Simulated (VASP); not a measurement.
# CoSn (P-62m) in VASP: notebook

CoSn is run at these levels: PBEsol; tasks: single point.

All numbers are computed with VASP 6.6.1; they aren't measurements. Logs are shortened: lines on timing, memory, paths and dates and some standing lists are left out, and cuts for length are marked.

### Step 1. The cell of the first run

It takes space group P-62m (No. 189, hexagonal). Conventional cell: a = 5.220 Å, b = 5.220 Å, c = 4.168 Å, α = 90.00°, β = 90.00°, γ = 120.00°. Within 3.4 Å of Co (site symmetry m2m) lie 6 Sn at 2.56 to 2.65 Å and 4 Co at 2.61 Å. Within 3.4 Å of Sn (site symmetry -6) lie 6 Co at 2.57 Å and 3 Sn at 3.01 Å. Within 3.4 Å of Sn (site symmetry -62m) lie 6 Co at 2.56 to 2.65 Å.

### Step 2. Single point, PBEsol (atoms displaced along a vibrational mode)

INCAR reads:

```
SYSTEM = CoSn
PREC     = Accurate       ! precision mode
ENCUT    = 520            ! plane-wave cutoff, eV
EDIFF    = 1E-7           ! SCF threshold, eV
ISMEAR   = 0              ! smearing method
SIGMA    = 0.15           ! smearing width, eV
LREAL    = .False.        ! projectors in reciprocal space
LASPH    = .True.         ! aspherical terms in the spheres
NELM     = 100            ! most SCF steps
ALGO     = Fast           ! electronic algorithm
ISIF     = 2              ! what is computed and relaxed
LWAVE    = .False.        ! write WAVECAR
LCHARG   = .True.         ! write CHGCAR
GGA      = PS             ! functional
LELF     = .True.         ! ELF
LVHAR    = .True.       
NBANDS   = 44             ! bands
```

KPOINTS reads:

```
regular mesh
0
Gamma
  12 12 12
  0 0 0
```

POSCAR reads:

```
CoSn
1.0
    5.2197158240      0.0000000000      0.0000000000
   -2.6098579120      4.5204065041      0.0000000000
    0.0000000000      0.0000000000      4.1684718855
Co Sn
3 3
Direct
    0.0000000000      0.5086211590      0.0000000000
    0.4913788410      0.4913788410      0.0000000000
    0.5086211590      0.0000000000      0.0000000000
    0.6666666667      0.3333333333      0.5000000000
    0.3333333333      0.6666666667      0.5000000000
    0.0000000000      0.0000000000      0.0000000000
```

Potentials or basis: VASP PAW PBE potentials, release 64 (Co, Sn_d).

The run is started by

```bash
cat potpaw_PBE.64/Co/POTCAR potpaw_PBE.64/Sn_d/POTCAR > POTCAR
mpirun -np 1 vasp_std > vasp.out
```

OUTCAR:

```text
SYSTEM = CoSn
   PREC = Accurate
   ENCUT = 520
   EDIFF = 1E-7
   ISMEAR = 0
   LREAL = .False.
   LASPH = .True.
   NELM = 100
   ISIF = 2
   GGA = PS

 ion  position               nearest neighbor table
   1  0.000  0.509  0.000-   6 2.56   5 2.57   5 2.57   4 2.57   4 2.57   3 2.61   3 2.61   2 2.61
                             2 2.61   6 2.65
   2  0.491  0.491  0.000-   6 2.56   5 2.57   5 2.57   4 2.57   4 2.57   3 2.61   3 2.61   1 2.61
                             1 2.61   6 2.65
   3  0.509  0.000  0.000-   6 2.56   4 2.57   4 2.57   5 2.57   5 2.57   2 2.61   1 2.61   2 2.61
                             1 2.61   6 2.65
   4  0.667  0.333  0.500-   3 2.57   3 2.57   1 2.57   1 2.57   2 2.57   2 2.57   5 3.01   5 3.01
                             5 3.01   6 3.66   6 3.66   6 3.66   6 3.66   6 3.66   6 3.66
   5  0.333  0.667  0.500-   1 2.57   1 2.57   3 2.57   3 2.57   2 2.57   2 2.57   4 3.01   4 3.01
                             4 3.01   6 3.66   6 3.66   6 3.66   6 3.66   6 3.66   6 3.66
   6  0.000  0.000  0.000-   1 2.56   2 2.56   3 2.56   1 2.65   2 2.65   3 2.65   5 3.66   4 3.66
                             5 3.66   4 3.66   5 3.66   4 3.66   4 3.66   5 3.66   4 3.66   5 3.66

  LATTYP: Found a hexagonal cell.
 ALAT       =     5.2197158240
 C/A-ratio  =     0.7986013082

  Lattice vectors:

 A1 = (   5.2197158240,   0.0000000000,   0.0000000000)
 A2 = (  -2.6098579120,   4.5204065041,   0.0000000000)
 A3 = (   0.0000000000,   0.0000000000,   4.1684718855)

Analysis of symmetry for initial positions (statically):
=====================================================================
 Subroutine PRICEL returns:
 Original cell was already a primitive cell.

 Routine SETGRP: Setting up the symmetry group for a
 hexagonal supercell.

 Subroutine GETGRP returns: Found 12 space group operations
 (whereof 12 operations were pure point group operations)
 out of a pool of 24 trial point group operations.

The static configuration has the point symmetry D_3h.

Analysis of symmetry for dynamics (positions and initial velocities):
=====================================================================
 Subroutine PRICEL returns:
 Original cell was already a primitive cell.

 Routine SETGRP: Setting up the symmetry group for a
 hexagonal supercell.

 Subroutine GETGRP returns: Found 12 space group operations
 (whereof 12 operations were pure point group operations)
 out of a pool of 24 trial point group operations.

The dynamic configuration has the point symmetry D_3h.

 Subroutine INISYM returns: Found 12 space group operations
 (whereof 12 operations are pure point group operations),
 and found     1 'primitive' translations

----------------------------------------------------------------------------------------

                                     Primitive cell

  volume of cell :      98.3561

  direct lattice vectors                    reciprocal lattice vectors
     5.219715824  0.000000000  0.000000000     0.191581311  0.110609521  0.000000000
    -2.609857912  4.520406504  0.000000000     0.000000000  0.221219043  0.000000000
     0.000000000  0.000000000  4.168471885     0.000000000  0.000000000  0.239896064

  length of vectors
     5.219715824  5.219715824  4.168471885     0.221219043  0.221219043  0.239896064

  position of ions in fractional coordinates (direct lattice)
     0.000000000  0.508621159  0.000000000
     0.491378841  0.491378841  0.000000000
     0.508621159  0.000000000  0.000000000
     0.666666667  0.333333333  0.500000000
     0.333333333  0.666666667  0.500000000
     0.000000000  0.000000000  0.000000000

  ion indices of the primitive-cell ions
   primitive index   ion index
                 1           1
                 2           2
                 3           3
                 4           4
                 5           5
                 6           6

----------------------------------------------------------------------------------------

 KPOINTS: regular mesh

Automatic generation of k-mesh.
 Grid dimensions read from file:
 generate k-points for:   12   12   12

 Generating k-lattice:

  Cartesian coordinates                     Fractional coordinates (reciprocal lattice)
     0.015965109  0.009217460  0.000000000     0.083333333  0.000000000  0.000000000
     0.000000000  0.018434920  0.000000000     0.000000000  0.083333333  0.000000000
     0.000000000  0.000000000  0.019991339     0.000000000  0.000000000  0.083333333

  Length of vectors
     0.018434920  0.018434920  0.019991339

  Shift w.r.t. Gamma in fractional coordinates (k-lattice)
     0.000000000  0.000000000  0.000000000

 Subroutine IBZKPT returns following result:
 ===========================================

 Found    133 irreducible k-points:

 Following reciprocal coordinates:
            Coordinates               Weight
  0.000000  0.000000  0.000000      1.000000
  0.083333  0.000000  0.000000      6.000000
  0.166667 -0.000000  0.000000      6.000000
  0.250000  0.000000  0.000000      6.000000
  0.333333  0.000000  0.000000      6.000000
  0.416667  0.000000  0.000000      6.000000
[... 16 lines left out ...]
  0.250000  0.000000  0.083333     12.000000
  0.333333  0.000000  0.083333     12.000000
 [... further k-points ...]
   k-points           NKPTS =    133   k-points in BZ     NKDIM =    133   number of bands    NBANDS=     44
   number of dos      NEDOS =    301   number of ions     NIONS =      6
   total plane-waves  NPLWV =  51200
   dimension x,y,z NGX =    40 NGY =   40 NGZ =   32
   dimension x,y,z NGXF=    80 NGYF=   80 NGZF=   64
   ions per type =               3   3
   NGX,Y,Z   is equivalent  to a cutoff of  12.74, 12.74, 12.76 a.u.
   NGXF,Y,Z  is equivalent  to a cutoff of  25.48, 25.48, 25.52 a.u.
 SYSTEM =  CoSn
   PREC   = accura    normal or accurate (medium, high low for compatibility)
   ISTART =      0    job   : 0-new  1-cont  2-samecut
   ICHARG =      2    charge: 1-file 2-atom 10-const
   ISPIN  =      1    spin polarized calculation?
   LNONCOLLINEAR =      F non collinear calculations
   LSORBIT =      F    spin-orbit coupling
   LASPH  =      T    aspherical Exc in radial PAW
   ENCUT  =  520.0 eV  38.22 Ry    6.18 a.u.   9.71  9.71  7.75*2*pi/ulx,y,z
   NELM   =    100;   NELMIN=  2; NELMDL= -5     # of ELM steps
   EDIFF  = 0.1E-06   stopping-criterion for ELM
   LREAL  =      F    real-space projection
   EDIFFG = 0.1E-05   stopping-criterion for IOM
   NSW    =      0    number of steps for IOM
   IBRION =     -1    ionic relax: 0-MD 1-quasi-New 2-CG
   NFREE  =      0    steps in history (QN), initial steepest desc. (CG)
   ISIF   =      2    stress and relaxation
   ISYM   =      2    0-nonsym 1-usesym 2-fastsym
   POTIM  = 0.5000    time-step for ionic-motion
   TEBEG  =    0.0;   TEEND  =   0.0 temperature during run
   PSTRESS=    0.0 pullay stress
   NELECT =      69.0000    total number of electrons
   NUPDOWN=      -1.0000    fix difference up-down
   EMIN   =  10.00;   EMAX   =-10.00  energy-range for DOS
   EFERMI =   0.00;   METHOD = LEGACY
   ISMEAR =     0;   SIGMA  =   0.15  broadening in eV -4-tet -1-fermi 0-gaus
   EFERMI_NEDOS =   21; number of points for ismear=-14 and -15
   IALGO  =     68    algorithm
   IMIX   =      4    mixing-type and parameters
     AMIX     =   0.40;   BMIX     =  1.00
     AMIX_MAG =   1.60;   BMIX_MAG =  1.00
  volume/ion in A,a.u.               =      16.39       110.62
  Fermi-wavevector in a.u.,A,eV,Ry     =   1.454646  2.748883 28.789877  2.115996
  Thomas-Fermi vector in A             =   2.571773
   LORBIT       =      0    0 simple, 1 ext, 2 COOP (PROOUT), +10 PAW based schemes
   GGA     = PS    functional components
   LHFCALC =     F    Hartree Fock is set to
   AEXX    =    0.0000 exact exchange contribution
   IVDW    =     0    specifies the selected vdW correction
   LEPSILON=     F    determine dielectric tensor
   LRPA    =     F    only Hartree local field effects (RPA)
 non-spin polarized calculation
 RMM-DIIS sequential band-by-band and
 Gauss-broadening in eV      SIGMA  =   0.15
  energy-cutoff  :      520.00
  volume of cell :       98.36
 maximum number of plane-waves:      2674
 NGX is ok and might be reduce to    40

 number of electron      68.9999994 magnetization

 Free energy of the ion-electron system (eV)
  ---------------------------------------------------
  ext. energy  EPLUGINS =         0.00000000
  ---------------------------------------------------
  free energy    TOTEN  =       -36.97563058 eV

  energy without entropy =      -36.93713493  energy(sigma->0) =      -36.95638275

 E-fermi :  10.2031     XC(G=0): -12.0956

 val. band max:       10.2018009081   @ k =   0.3333   0.1667   0.3333
 cond. band min:      10.2035677546   @ k =   0.4167   0.1667   0.3333
 fundamental gap:      0.0017668465
 Fermi energy:        10.2030745832

 k-point     1 :       0.0000    0.0000    0.0000
  band No.  band energies     occupation
      1     -11.1889      2.00000
      2     -11.0902      2.00000
      3     -11.0902      2.00000
      4     -11.0749      2.00000
      5     -11.0749      2.00000
      6     -11.0005      2.00000
[... 36 lines left out ...]
     43      16.3363      0.00000
     44      16.9046      0.00000

 k-point     2 :       0.0833    0.0000    0.0000
  band No.  band energies     occupation
      1     -11.1882      2.00000
      2     -11.0971      2.00000
      3     -11.0941      2.00000
      4     -11.0762      2.00000
      5     -11.0754      2.00000
      6     -11.0069      2.00000
[... 36 lines left out ...]
     43      16.1720      0.00000
     44      16.2040      0.00000

 k-point     3 :       0.1667   -0.0000    0.0000
  band No.  band energies     occupation
      1     -11.1861      2.00000
      2     -11.1130      2.00000
      3     -11.1049      2.00000
      4     -11.0797      2.00000
      5     -11.0759      2.00000
      6     -11.0154      2.00000
[... 976 lines left out ...]
     43      14.9280      0.00000
     44      16.6282      0.00000

 k-point    24 :       0.3333    0.0000    0.0833
  band No.  band energies     occupation
      1     -11.1799      2.00000
      2     -11.1466      2.00000
      3     -11.1329      2.00000
      4     -11.0862      2.00000
      5     -11.0710      2.00000
      6     -11.0197      2.00000
[... 36 lines left out ...]
     43      14.8354      0.00000
     44      16.3638      0.00000

 [... further k-points ...]
[... 5 lines left out ...]
  --------------------------------------------------------------------------------------
  -------------------------------------------------------------------------------------
  Total        0.0402458      0.0402458      0.0141137      0.0000000      0.0000000      0.0000000
  in kB        0.6555861      0.6555861      0.2299057      0.0000000      0.0000000      0.0000000
  external PRESSURE =       0.5136927 kB  Pullay stress =       0.0000000 kB

 VOLUME and BASIS-vectors are now :
 -----------------------------------------------------------------------------
  energy-cutoff  :      520.00
  volume of cell :       98.36
      direct lattice vectors                 reciprocal lattice vectors
     5.219715824  0.000000000  0.000000000     0.191581311  0.110609521  0.000000000
    -2.609857912  4.520406504  0.000000000     0.000000000  0.221219043  0.000000000
     0.000000000  0.000000000  4.168471885     0.000000000  0.000000000  0.239896064

 POSITION                                       TOTAL-FORCE (eV/Angst)
 -----------------------------------------------------------------------------------
     -1.32743      2.29917      0.00000         0.040789     -0.070648      0.000000
      1.28243      2.22123      0.00000         0.040789      0.070648     -0.000000
      2.65486      0.00000      0.00000        -0.081577     -0.000000      0.000000
      2.60986      1.50680      2.08424        -0.000000     -0.000000     -0.000000
     -0.00000      3.01360      2.08424        -0.000000     -0.000000     -0.000000
      0.00000      0.00000      0.00000        -0.000000     -0.000000     -0.000000
 -----------------------------------------------------------------------------------
    total drift:                               -0.000001     -0.000001     -0.000000

  FREE ENERGIE OF THE ION-ELECTRON SYSTEM (eV)
  ---------------------------------------------------
  free  energy   TOTEN  =       -36.9756305755 eV

  energy  without entropy=      -36.9371349292  energy(sigma->0) =      -36.95638275
```

Wall time 15 min (1 thread of Intel Xeon Platinum 8259CL at 2.50GHz (Skylake/Cascade Lake), shared host); peak memory 0.55 GiB.

Results:

```
Free energy            : -36.9756 eV
Pressure               : 0.1 GPa
Largest force          : 0.082 eV/Å
Band gap on the k mesh : zero (an odd number of electrons rules out a gap without spin polarisation)
```

Forces on the atoms (eV/Å):
```
Co   0.041 -0.071  0.000
Co   0.041  0.071  0.000
Co  -0.082  0.000  0.000
Sn   0.000  0.000  0.000
Sn   0.000  0.000  0.000
Sn   0.000  0.000  0.000
```

Caveat: the cell differs from its parent crystal (atoms displaced along a vibrational mode); the PAW data sets were made with another functional, which shifts forces and pressure a little; spin-orbit coupling is left out, which moves the levels of the heavy elements; the run has no spin polarisation. Spin polarisation is off, so any magnetic state and its effect on volume and gap are missing.

(Continued in part 2 of 2.)
